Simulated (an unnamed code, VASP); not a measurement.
## CaNb3 in VASP and in the unnamed code

```
Ca Nb
1.0
    -2.43207    2.43207    3.44004
     2.43207   -2.43207    3.44004
     2.43207    2.43207   -3.44004
Ca Nb
1 3
Direct
  0.00000 0.00000 0.00000
  0.50000 0.50000 0.00000
  0.25000 0.75000 0.50000
  0.75000 0.25000 0.50000
```

Alike in both runs: functional PBE; k mesh 14 × 14 × 14; occupations gaussian, width 0.1 eV; no spin polarisation.

The unnamed code relaxed the structure, and its values are those at the end. VASP's run is a single point on that final structure, the one shown.

|  | VASP | unnamed code |
| --- | --- | --- |
| version | VASP 6.6.1 | unnamed code |
| potentials or method | VASP PAW PBE potentials, release 64 (Ca_sv, Nb_sv) | scalar-relativistic, plane waves, PAW |
| plane-wave cutoff (eV) | 520 | 420 |
| valence electrons in the cell | 49 | 49 |

The unnamed code gave:

```
gap on the k mesh at the Fermi level (eV) : none
pressure (GPa)                            : 0.0
```

Task: Which values does VASP return?

Result: gap on the k mesh at the Fermi level (eV): none; pressure (GPa): -0.1.

A gap of «none» marks a metal or a gap that the smearing closes. With one functional, cell and mesh, what is left measures potentials, basis and numerics.

How long it took:

|  | VASP | unnamed code |
| --- | --- | --- |
| wall time | not given | 60 s |
| run on | 1 core | 1 thread |
| processor | Intel Xeon 8259CL | AMD EPYC 9R45 (Zen 5) |
| launch command | `mpirun -np 1 vasp_std > vasp.out` | `dft run input.yaml --threads 1 --pin off --max-ram 2560MiB --backend cpu --events-out ev --progress --plain --runs-dir out` |

Each time is that of a single run on a host shared with other jobs, which can slow it. The unnamed code's time covers its whole relaxation, of 5 steps. The unnamed code was a development build. These times show the scale of the cost.
